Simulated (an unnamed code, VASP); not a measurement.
## Two plane-wave programs on Si2MoN4

```
N Si Mo
1.0
     2.87377    0.00000    0.00000
    -1.43689    2.48876    0.00000
     0.00000    0.00000   37.80000
N Si Mo
4 2 1
Cartesian
  0.0000 1.6592 7.0463
  1.4369 0.8296 9.2709
  1.4369 0.8296 11.7291
  0.0000 1.6592 13.9537
  1.4369 0.8296 7.5414
  1.4369 0.8296 13.4586
  0.0000 0.0000 10.5000
```

Alike in both runs: functional LDA; k mesh 18 × 18 × 1; occupations gaussian, width 0.03 eV; no spin polarisation.

The unnamed code relaxed the structure, and its values are those at the end. VASP's run is a single point on that final structure, the one shown.

|  | VASP | unnamed code |
| --- | --- | --- |
| version | VASP 6.6.1 | unnamed code |
| potentials or method | VASP PAW LDA potentials, release 64 (N, Si, Mo_sv) | scalar-relativistic, plane waves, PAW |
| plane-wave cutoff (eV) | 520 | 420 |
| valence electrons in the cell | 42 | 42 |

```csv
,VASP,unnamed code,unnamed code less VASP
gap on the k mesh at the Fermi level (eV),1.76,1.76,-0.003
least direct gap on the mesh (eV),2.15,2.15,-0.002
rms of the force components (eV/Å),0.017,0.000,-0.0171
```

LDA's correlation is that of Perdew and Zunger in VASP and of Perdew and Wang (1992) in the unnamed code. The unnamed code's warnings: slab cell height set, structure snapped to symmetry.

Cost of the runs:

|  | unnamed code | VASP |
| --- | --- | --- |
| wall time | 142 s | not given |
| run on | 2 threads | 1 core |
| processor | Intel Xeon Platinum 8375C (Ice Lake) | virtual AMD Turin |
| launch command | `dft run input.yaml --threads 2 --pin off --max-ram 5120MiB --backend cpu --events-out ev --progress --plain --runs-dir out` | `mpirun -np 1 vasp_std > vasp.out` |

Each run was timed once on a shared host, so it is rough. The unnamed code's time covers its whole relaxation, of 9 steps. The unnamed code was a development build. These times show the scale of the cost.
